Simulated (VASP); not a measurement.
TiSi2: single point with PBEsol

The system is TiSi2.

```xyz
24
Lattice="4.8683 0.0000 0.0000 0.0000 8.3888 0.0000 0.0000 0.0000 8.6850" Properties=species:S:1:pos:R:3 pbc="T T T"
Ti    2.5877    4.1429    4.5706
Ti    3.8028    6.1340    6.6183
Ti    0.1412   -0.0324    4.5328
Ti    1.5334    1.7692    6.8621
Ti    0.2415    4.0484    0.2416
Ti    1.4459    6.1365    2.2112
Ti    2.7327   -0.0083   -0.0097
Ti    3.7789    1.9773    2.2834
Si    2.3885    6.8213    4.5331
Si    2.5162    1.3449    4.5241
Si    1.1014    0.5852    2.0758
Si    1.3275    3.4034    2.5615
Si    0.1939    2.7847    4.7072
Si    0.1077    5.5647    4.4927
Si    3.5255    4.5110    2.3528
Si    4.0115    7.3424    2.3803
Si    0.2316    7.1346    0.1078
Si    0.0189    1.5208    0.0333
Si    4.0488    0.6745    6.6173
Si    3.7616    3.3911    6.8456
Si    2.5938    2.7599    0.2076
Si    2.8965    5.4999    0.1177
Si    1.3129    4.7387    6.7603
Si    1.4092    7.4809    6.6759
```

```
Program             : VASP 6.6.1
Task                : single point
Functional          : PBEsol
Potentials or basis : VASP PAW PBE potentials, release 64 (Ti_sv, Si)
Cutoff              : 520 eV
k mesh              : 3 × 2 × 2
Occupations         : fermi-dirac, width 0.17 eV
Spin                : no spin polarisation
```

* Pressure: -5.4 GPa
* Largest force: 2.807 eV/Å
* Band gap on the k mesh: zero (bands 80 and 81 overlap by 0.79 eV)

Forces on the atoms (eV/Å):
```
Ti   0.184 -0.470  0.990
Ti   0.413  0.780  0.195
Ti   0.769 -0.510 -0.926
Ti  -0.127  1.822 -2.132
Ti  -0.320  0.880  0.478
Ti  -0.078  0.303  0.764
Ti  -0.937 -0.762  1.607
Ti   0.274 -0.583  1.078
Si   0.951  0.593 -0.360
Si   0.478 -0.545 -0.419
Si   1.300  0.046  0.576
Si  -0.812 -0.553 -0.979
Si  -0.324 -0.307 -0.282
Si  -0.014 -0.550 -0.656
Si   1.732  1.354 -0.788
Si  -1.478  0.169 -0.362
Si   0.089 -0.791  0.096
Si   0.185 -0.931  1.110
Si  -1.446 -0.350  0.187
Si   0.105  0.057 -0.788
Si  -0.274 -0.160  0.586
Si  -1.325  0.118  0.606
Si   0.479  0.361 -0.430
Si   0.176  0.029 -0.151
```

Stress tensor (GPa, compression positive):
```
-4.36  0.10 -2.57
 0.10 -5.46  0.57
-2.57  0.57 -6.29
```

Levels at points of the mesh, in eV from the Fermi level:
| k point | band 78 | band 79 | band 80 | band 81 | band 82 | band 83 | band 84 | band 85 |
| --- | --- | --- | --- | --- | --- | --- | --- | --- |
| (0.00, 0.00, 0.00) | -0.62 | -0.52 | -0.50 | -0.40 | 0.53 | 0.67 | 0.80 | 0.98 |
| (0.00, 0.50, 0.00) | -0.83 | -0.55 | -0.46 | -0.33 | -0.15 | 0.46 | 0.68 | 0.72 |
| (0.00, 0.00, 0.50) | -0.68 | -0.63 | -0.54 | -0.50 | -0.29 | 0.75 | 0.79 | 0.94 |
| (0.00, 0.50, 0.50) | -0.67 | -0.53 | -0.51 | -0.34 | -0.26 | -0.23 | -0.07 | 0.63 |

Run time: 5.7 min on 1 thread of Intel(R) Xeon(R) 6975P-C (Granite Rapids) (shared host), peak memory 0.47 GiB.

Caveat: the k points lie up to 0.43 Å⁻¹ apart, too coarse for converged energies and pressures of a metal; the atoms stand as in a frame of molecular dynamics; the PAW data sets were made with another functional, which shifts forces and pressure a little.
